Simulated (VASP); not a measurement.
Wanted: the native input for a VASP 6.6.1 run.

| Property | Result |
| --- | --- |
| Task | single point |
| Functional | r2SCAN |
| Potentials or basis | VASP PAW PBE potentials, release 64 (Ga_d, P, In_d) |
| Cutoff | 550 eV |
| k mesh | 6 × 6 × 4 |
| Occupations | gaussian, width 0.01 eV |
| Spin | no spin polarisation |
| Dipole correction | no |
| Further INCAR settings | ALGO = Normal; EDIFF = 1e-06; NBANDS = 26 |

Crystal: InGaP2.

```
Ga P In
1.0
     4.00433    0.00000    0.00000
     0.00000    4.00433    0.00000
     0.00000    0.00000    5.71260
Ga P In
1 2 1
Direct
  0.00000 0.00000 0.00000
  0.00000 0.50000 0.22865
  0.50000 0.00000 0.77135
  0.50000 0.50000 0.50000
```

These files were run (other wordings do the same):

POSCAR

```
InGaP2
1.0
    4.0043302162      0.0000000000      0.0000000000
    0.0000000000      4.0043302162      0.0000000000
    0.0000000000      0.0000000000      5.7125965219
Ga P In
1 2 1
Direct
    0.0000000000      0.0000000000      0.0000000000
    0.0000000000      0.5000000000      0.2286480190
    0.5000000000      0.0000000000      0.7713519810
    0.5000000000      0.5000000000      0.5000000000
```

INCAR.step1

```
  PREC = Accurate
  ENCUT = 550
  ISMEAR = 0
  SIGMA = 0.01
  LREAL = F
  LASPH = T
  NELM = 120
  NBANDS = 26
  GGA = PE
  ALGO = Normal
  EDIFF = 1E-5
  LWAVE = T
  LCHARG = F
  GGA_COMPAT = F
```

INCAR.step2

```
  PREC = Accurate
  ENCUT = 550
  EDIFF = 1E-6
  ISMEAR = 0
  SIGMA = 0.01
  LREAL = F
  LASPH = T
  NELM = 120
  ALGO = Normal
  ISIF = 2
  LWAVE = F
  LCHARG = F
  METAGGA = R2SCAN
  LMIXTAU = T
  NBANDS = 26
  ISTART = 1
  GGA_COMPAT = F
```

KPOINTS

```
Automatic mesh
0
Gamma
  6 6 4
```

Potentials or basis: VASP PAW PBE potentials, release 64 (Ga_d, P, In_d).

The run is started by

```sh
$ cat potpaw_PBE.64/Ga_d/POTCAR potpaw_PBE.64/P/POTCAR potpaw_PBE.64/In_d/POTCAR > POTCAR
$ cp INCAR.step1 INCAR
$ mpirun -np 1 vasp_std > vasp.out
$ cp INCAR.step2 INCAR
$ mpirun -np 1 vasp_std > vasp.out
```

It gave:

```yaml
Pressure: -0.1 GPa
Largest_force: 0.010 eV/Å
Band_gap_on_the_k_mesh: 1.35 eV
```

Caveat: the PAW data sets were made with another functional, which shifts forces and pressure a little; spin-orbit coupling is left out, which moves the levels of the heavy elements.

Run time: 5.6 min on 1 thread of Intel(R) Xeon(R) Processor (Emerald Rapids), on a shared host, peak memory 0.27 GiB.
